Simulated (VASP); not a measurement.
Set up this calculation in VASP 6.6.1, as the native input.

```
Task                   : single point
Functional             : PBE
Potentials or basis    : VASP PAW PBE potentials, release 64 (Tl_d)
Cutoff                 : 520 eV
k mesh                 : 10 × 6 × 1
Occupations            : gaussian, width 0.1 eV
Spin                   : no spin polarisation
Dipole correction      : yes
Further INCAR settings : ALGO = Normal; EDIFF = 1e-06; NBANDS = 62
```

The structure of Tl lies in POSCAR:

```
Tl
1.0
    3.6124296579      0.0000000000      0.0000000000
    0.0000000000      5.5652678490      0.0000000000
    0.0000000000      0.0000000000     26.4710047949
Tl
8
Direct
    0.0000000000      0.7500000000      0.2919377870
    0.0000000000      0.2500000000      0.3587546725
    0.5000000000      0.7500000000      0.4054192043
    0.5000000000      0.2500000000      0.4798604007
    0.0000000000      0.7500000000      0.5201395533
    0.0000000000      0.2500000000      0.5945808495
    0.5000000000      0.7500000000      0.6412453681
    0.5000000000      0.2500000000      0.7080621646
```

One way to write it, as run:

INCAR

```
ALGO = Normal
DIPOL = 0.5 0.5 0.500
EDIFF = 1E-6
ENCUT = 520
GGA = PE
IDIPOL = 3
ISIF = 2
ISMEAR = 0
LASPH = True
LCHARG = True
LDIPOL = True
LELF = True
LREAL = False
LVACPOTAV = True
LVHAR = True
LWAVE = False
NBANDS = 62
NELM = 80
PREC = Accurate
SIGMA = 0.1
```

KPOINTS

```
k-points
0
Gamma
  10 6 1
```

Potentials or basis: VASP PAW PBE potentials, release 64 (Tl_d).

Launch:

```console
$ cat potpaw_PBE.64/Tl_d/POTCAR > POTCAR
$ mpirun -np 1 vasp_std > vasp.out
```

It gave:

The band gap on the k mesh is zero (bands 52 and 53 overlap by 1.07 eV).

Caveat: spin-orbit coupling is left out, which moves the levels of the heavy elements.

Run time: 33 min on 1 thread of Intel Xeon 8481C, with other jobs on the host, peak memory 0.84 GiB.
